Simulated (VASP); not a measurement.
# PrYSe3 (Cmmm) in VASP: single point with PBE

Aim: the single point of PrYSe3 with PBE.

Program: VASP 6.6.1. These are calculated values, not measurements. Logs are shortened: lines on timing, memory, paths and dates and some standing lists are left out, and cuts for length are marked.

## Step 1: The cell of the first run

It takes space group Cmmm (No. 65, orthorhombic). The conventional cell has a = 7.532 Å, b = 7.596 Å, c = 5.468 Å, α = 90.00°, β = 90.00°, γ = 90.00°. Within 3.6 Å of Pr (site symmetry mmm) lie 2 Se at 2.73 Å. Y (site symmetry mmm) has 4 Pr at 3.77 to 3.80 Å and 16 Se at 3.82 to 4.68 Å within 4.9 Å. Within 3.5 Å of Se (site symmetry 2/m) lie 2 Se at 2.67 Å. Within 3.5 Å of Se (site symmetry mmm) lie 4 Se at 2.67 Å and 2 Pr at 2.73 Å.

The cell was built from a structure type or drawn by symmetry, and may not be a known phase.

## Step 2: Single point, PBE

File INCAR:

```
SYSTEM = PrYSe3
ALGO = Normal
EDIFF = 1E-6
ENCUT = 500
GGA = PE
GGA_COMPAT = .False.
ISIF = 2
ISMEAR = 0
LASPH = .True.
LCHARG = .False.
LMAXMIX = 6
LREAL = .False.
LWAVE = .False.
NBANDS = 28
NELM = 200
PREC = Accurate
SIGMA = 0.15
```

File KPOINTS:

```
k-points
0
Gamma
  3 3 2
  0 0 0
```

File POSCAR:

```
PrYSe3
1.0
    3.7662487560     -3.7977933385      0.0000000000
    3.7662487560      3.7977933385      0.0000000000
    0.0000000000      0.0000000000      5.4683426046
Pr Y Se
1 1 3
Direct
    0.0000000000      0.0000000000      0.5000000000
    0.5000000000      0.5000000000      0.5000000000
    0.0000000000      0.5000000000      0.0000000000
    0.5000000000      0.0000000000      0.0000000000
    0.0000000000      0.0000000000      0.0000000000
```

Potentials or basis: VASP PAW PBE potentials, release 64 (Pr_3, Y_sv, Se), 4f in core.

Command:

```console
cat potpaw_PBE.64/Pr_3/POTCAR potpaw_PBE.64/Y_sv/POTCAR potpaw_PBE.64/Se/POTCAR > POTCAR
mpirun -np 1 vasp_std > vasp.out
```

OUTCAR:

```text
SYSTEM = PrYSe3
   EDIFF = 1E-6
   ENCUT = 500
   GGA = PE
   ISIF = 2
   ISMEAR = 0
   LASPH = .True.
   LREAL = .False.
   NELM = 200
   PREC = Accurate

 ion  position               nearest neighbor table
   1  0.000  0.000  0.500-   5 2.73   5 2.73   2 3.77   2 3.77   2 3.80   2 3.80
   2  0.500  0.500  0.500-   1 3.77   1 3.77   1 3.80   1 3.80
   3  0.000  0.500  0.000-   5 2.67   5 2.67
   4  0.500  0.000  0.000-   5 2.67   5 2.67
   5  0.000  0.000  0.000-   3 2.67   4 2.67   3 2.67   4 2.67   1 2.73   1 2.73

  LATTYP: Found a base centered orthorhombic cell.
 ALAT       =     7.5324975120
 B/A-ratio  =     1.0083755972
 C/A-ratio  =     0.7259667323

  Lattice vectors:

 A1 = (   3.7662487560,  -3.7977933385,   0.0000000000)
 A2 = (   3.7662487560,   3.7977933385,   0.0000000000)
 A3 = (   0.0000000000,   0.0000000000,   5.4683426046)

Analysis of symmetry for initial positions (statically):
=====================================================================
 Subroutine PRICEL returns:
 Original cell was already a primitive cell.

 Routine SETGRP: Setting up the symmetry group for a
 base centered orthorhombic supercell.

 Subroutine GETGRP returns: Found  8 space group operations
 (whereof  8 operations were pure point group operations)
 out of a pool of  8 trial point group operations.

The static configuration has the point symmetry D_2h.

Analysis of symmetry for dynamics (positions and initial velocities):
=====================================================================
 Subroutine PRICEL returns:
 Original cell was already a primitive cell.

 Routine SETGRP: Setting up the symmetry group for a
 base centered orthorhombic supercell.

 Subroutine GETGRP returns: Found  8 space group operations
 (whereof  8 operations were pure point group operations)
 out of a pool of  8 trial point group operations.

The dynamic configuration has the point symmetry D_2h.

 Subroutine INISYM returns: Found  8 space group operations
 (whereof  8 operations are pure point group operations),
 and found     1 'primitive' translations

----------------------------------------------------------------------------------------

                                     Primitive cell

  volume of cell :     156.4322

  direct lattice vectors                    reciprocal lattice vectors
     3.766248756 -3.797793339  0.000000000     0.132758092 -0.131655400  0.000000000
     3.766248756  3.797793339  0.000000000     0.132758092  0.131655400  0.000000000
     0.000000000  0.000000000  5.468342605     0.000000000  0.000000000  0.182870766

  length of vectors
     5.348631968  5.348631968  5.468342605     0.186970199  0.186970199  0.182870766

  position of ions in fractional coordinates (direct lattice)
     0.000000000  0.000000000  0.500000000
     0.500000000  0.500000000  0.500000000
     0.000000000  0.500000000  0.000000000
     0.500000000  0.000000000  0.000000000
     0.000000000  0.000000000  0.000000000

  ion indices of the primitive-cell ions
   primitive index   ion index
                 1           1
                 2           2
                 3           3
                 4           4
                 5           5

----------------------------------------------------------------------------------------

 KPOINTS: k-points

Automatic generation of k-mesh.
 Grid dimensions read from file:
 generate k-points for:    3    3    2

 Generating k-lattice:

  Cartesian coordinates                     Fractional coordinates (reciprocal lattice)
     0.044252697 -0.043885133  0.000000000     0.333333333  0.000000000  0.000000000
     0.044252697  0.043885133  0.000000000     0.000000000  0.333333333  0.000000000
     0.000000000  0.000000000  0.091435383     0.000000000  0.000000000  0.500000000

  Length of vectors
     0.062323400  0.062323400  0.091435383

  Shift w.r.t. Gamma in fractional coordinates (k-lattice)
     0.000000000  0.000000000  0.000000000

 Subroutine IBZKPT returns following result:
 ===========================================

 Found      8 irreducible k-points:

 Following reciprocal coordinates:
            Coordinates               Weight
  0.000000  0.000000  0.000000      1.000000
  0.333333  0.000000  0.000000      4.000000
  0.333333  0.333333  0.000000      2.000000
 -0.333333  0.333333  0.000000      2.000000
  0.000000  0.000000  0.500000      1.000000
  0.333333  0.000000  0.500000      4.000000
  0.333333  0.333333  0.500000      2.000000
 -0.333333  0.333333  0.500000      2.000000
   k-points           NKPTS =      8   k-points in BZ     NKDIM =      8   number of bands    NBANDS=     28
   number of dos      NEDOS =    301   number of ions     NIONS =      5
   total plane-waves  NPLWV =  64000
   dimension x,y,z NGX =    40 NGY =   40 NGZ =   40
   dimension x,y,z NGXF=    80 NGYF=   80 NGZF=   80
   ions per type =               1   1   3
   NGX,Y,Z   is equivalent  to a cutoff of  12.43, 12.43, 12.16 a.u.
   NGXF,Y,Z  is equivalent  to a cutoff of  24.87, 24.87, 24.32 a.u.
 SYSTEM =  PrYSe3
   PREC   = accura    normal or accurate (medium, high low for compatibility)
   ISTART =      0    job   : 0-new  1-cont  2-samecut
   ICHARG =      2    charge: 1-file 2-atom 10-const
   ISPIN  =      1    spin polarized calculation?
   LNONCOLLINEAR =      F non collinear calculations
   LSORBIT =      F    spin-orbit coupling
   LASPH  =      T    aspherical Exc in radial PAW
   ENCUT  =  500.0 eV  36.75 Ry    6.06 a.u.   9.75  9.75  9.97*2*pi/ulx,y,z
   NELM   =    200;   NELMIN=  2; NELMDL= -5     # of ELM steps
   EDIFF  = 0.1E-05   stopping-criterion for ELM
   LREAL  =      F    real-space projection
   EDIFFG = 0.1E-04   stopping-criterion for IOM
   NSW    =      0    number of steps for IOM
   IBRION =     -1    ionic relax: 0-MD 1-quasi-New 2-CG
   NFREE  =      0    steps in history (QN), initial steepest desc. (CG)
   ISIF   =      2    stress and relaxation
   ISYM   =      2    0-nonsym 1-usesym 2-fastsym
   POTIM  = 0.5000    time-step for ionic-motion
   TEBEG  =    0.0;   TEEND  =   0.0 temperature during run
   PSTRESS=    0.0 pullay stress
   NELECT =      40.0000    total number of electrons
   NUPDOWN=      -1.0000    fix difference up-down
   EMIN   =  10.00;   EMAX   =-10.00  energy-range for DOS
   EFERMI =   0.00;   METHOD = LEGACY
   ISMEAR =     0;   SIGMA  =   0.15  broadening in eV -4-tet -1-fermi 0-gaus
   EFERMI_NEDOS =   21; number of points for ismear=-14 and -15
   IALGO  =     38    algorithm
   IMIX   =      4    mixing-type and parameters
     AMIX     =   0.40;   BMIX     =  1.00
     AMIX_MAG =   1.60;   BMIX_MAG =  1.00
  volume/ion in A,a.u.               =      31.29       211.13
  Fermi-wavevector in a.u.,A,eV,Ry     =   1.039089  1.963594 14.690296  1.079706
  Thomas-Fermi vector in A             =   2.173603
   LORBIT       =      0    0 simple, 1 ext, 2 COOP (PROOUT), +10 PAW based schemes
   GGA     = PE    functional components
   LHFCALC =     F    Hartree Fock is set to
   AEXX    =    0.0000 exact exchange contribution
   IVDW    =     0    specifies the selected vdW correction
   LEPSILON=     F    determine dielectric tensor
   LRPA    =     F    only Hartree local field effects (RPA)
 non-spin polarized calculation
 Gauss-broadening in eV      SIGMA  =   0.15
  energy-cutoff  :      500.00
  volume of cell :      156.43
 maximum number of plane-waves:      4004
   NGX = 19   NGY = 19   NGZ = 19

 number of electron      40.0000000 magnetization

 Free energy of the ion-electron system (eV)
  ---------------------------------------------------
  ext. energy  EPLUGINS =         0.00000000
  ---------------------------------------------------
  free energy    TOTEN  =       -21.87352106 eV

  energy without entropy =      -21.75006178  energy(sigma->0) =      -21.81179142

 E-fermi :   3.5012     XC(G=0):  -9.0370

 val. band max:        3.4964588349   @ k =   0.0000   0.0000   0.0000
 cond. band min:       3.5171923156   @ k =   0.3333   0.0000   0.5000
 fundamental gap:      0.0207334806
 Fermi energy:         3.5011879678

 k-point     1 :       0.0000    0.0000    0.0000
  band No.  band energies     occupation
      1     -40.8437      2.00000
      2     -33.5217      2.00000
      3     -20.8747      2.00000
      4     -20.6785      2.00000
      5     -20.6722      2.00000
      6     -15.7609      2.00000
[... 20 lines left out ...]
     27       6.7314      0.00000
     28       6.8287      0.00000

 k-point     2 :       0.3333    0.0000    0.0000
  band No.  band energies     occupation
      1     -40.8437      2.00000
      2     -33.5216      2.00000
      3     -20.8745      2.00000
      4     -20.6786      2.00000
      5     -20.6717      2.00000
      6     -15.7598      2.00000
[... 20 lines left out ...]
     27       5.4996      0.00000
     28       5.8634      0.00000

 k-point     3 :       0.3333    0.3333    0.0000
  band No.  band energies     occupation
      1     -40.8436      2.00000
      2     -33.5214      2.00000
      3     -20.8743      2.00000
      4     -20.6813      2.00000
      5     -20.6732      2.00000
      6     -15.7584      2.00000
[... 20 lines left out ...]
     27       5.5424      0.00000
     28       5.7405      0.00000

 k-point     4 :      -0.3333    0.3333    0.0000
  band No.  band energies     occupation
      1     -40.8436      2.00000
      2     -33.5214      2.00000
      3     -20.8743      2.00000
      4     -20.6798      2.00000
      5     -20.6749      2.00000
      6     -15.7584      2.00000
[... 20 lines left out ...]
     27       5.5686      0.00000
     28       5.5858      0.00000

 k-point     5 :       0.0000    0.0000    0.5000
  band No.  band energies     occupation
      1     -40.8437      2.00000
      2     -33.5209      2.00000
      3     -20.8769      2.00000
      4     -20.6783      2.00000
      5     -20.6720      2.00000
      6     -16.0151      2.00000
[... 20 lines left out ...]
     27       6.1378      0.00000
     28       6.1519      0.00000

 k-point     6 :       0.3333    0.0000    0.5000
  band No.  band energies     occupation
      1     -40.8436      2.00000
      2     -33.5208      2.00000
      3     -20.8765      2.00000
      4     -20.6783      2.00000
      5     -20.6714      2.00000
      6     -16.0047      2.00000
[... 20 lines left out ...]
     27       5.5209      0.00000
     28       5.8929      0.00000

 k-point     7 :       0.3333    0.3333    0.5000
  band No.  band energies     occupation
      1     -40.8436      2.00000
      2     -33.5207      2.00000
      3     -20.8762      2.00000
      4     -20.6810      2.00000
      5     -20.6729      2.00000
      6     -15.9941      2.00000
[... 20 lines left out ...]
     27       5.6030      0.00000
     28       5.7990      0.00000

 k-point     8 :      -0.3333    0.3333    0.5000
  band No.  band energies     occupation
      1     -40.8436      2.00000
      2     -33.5207      2.00000
      3     -20.8762      2.00000
      4     -20.6795      2.00000
      5     -20.6746      2.00000
      6     -15.9941      2.00000
[... 20 lines left out ...]
     27       5.6712      0.00000
     28       5.7799      0.00000

------------------------ aborting loop because EDIFF is reached ----------------------------------------

  FORCE on cell =-STRESS in cart. coord.  units (eV):
  Direction    XX          YY          ZZ          XY          YZ          ZX
  --------------------------------------------------------------------------------------
  -------------------------------------------------------------------------------------
  Total        0.3550657      0.0847807      0.0760417      0.0000000      0.0000000      0.0000000
  in kB        3.6365808      0.8683230      0.7788183      0.0000000      0.0000000      0.0000000
  external PRESSURE =       1.7612407 kB  Pullay stress =       0.0000000 kB

 VOLUME and BASIS-vectors are now :
 -----------------------------------------------------------------------------
  energy-cutoff  :      500.00
  volume of cell :      156.43
      direct lattice vectors                 reciprocal lattice vectors
     3.766248756 -3.797793339  0.000000000     0.132758092 -0.131655400  0.000000000
     3.766248756  3.797793339  0.000000000     0.132758092  0.131655400  0.000000000
     0.000000000  0.000000000  5.468342605     0.000000000  0.000000000  0.182870766

 POSITION                                       TOTAL-FORCE (eV/Angst)
 -----------------------------------------------------------------------------------
      0.00000      0.00000      2.73417        -0.000000     -0.000000      0.000000
      3.76625      0.00000      2.73417         0.000000      0.000000      0.000000
      1.88312      1.89890      0.00000        -0.000000     -0.000000      0.000000
      1.88312     -1.89890      0.00000         0.000000     -0.000000      0.000000
      0.00000      0.00000      0.00000        -0.000000     -0.000000      0.000000
 -----------------------------------------------------------------------------------
    total drift:                                0.000000      0.000000     -0.000000

  FREE ENERGIE OF THE ION-ELECTRON SYSTEM (eV)
  ---------------------------------------------------
  free  energy   TOTEN  =       -21.8735210563 eV

  energy  without entropy=      -21.7500617771  energy(sigma->0) =      -21.81179142
```

It took 42 s on 1 thread of AMD EPYC 7R43 (Zen 3), shared host; peak memory 0.23 GiB.

What came out:

| Property | Result |
| --- | --- |
| Free energy | -21.8735 eV |
| Pressure | 0.2 GPa |
| Band gap on the k mesh | zero (bands 20 and 21 overlap by 0.96 eV) |

Stress tensor (GPa, compression positive):
```
0.36 0.00 0.00
0.00 0.09 0.00
0.00 0.00 0.08
```

Levels at points of the mesh, in eV from the Fermi level:
```
           k point  band 17  band 18  band 19  band 20  band 21  band 22  band 23  band 24
(0.00, 0.00, 0.00)    -1.88    -1.79    -0.97    -0.66    -0.52     0.00     0.03     0.63
(0.00, 0.00, 0.50)    -2.04    -1.96    -0.41     0.43     1.21     1.76     1.79     2.44
```

Caveat: the k points lie up to 0.57 Å⁻¹ apart, too coarse for converged energies and pressures of a metal; spin-orbit coupling is left out, which moves the levels of the heavy elements; the 4f electrons are frozen in the core, so they carry no moment and show no levels; the run has no spin polarisation.
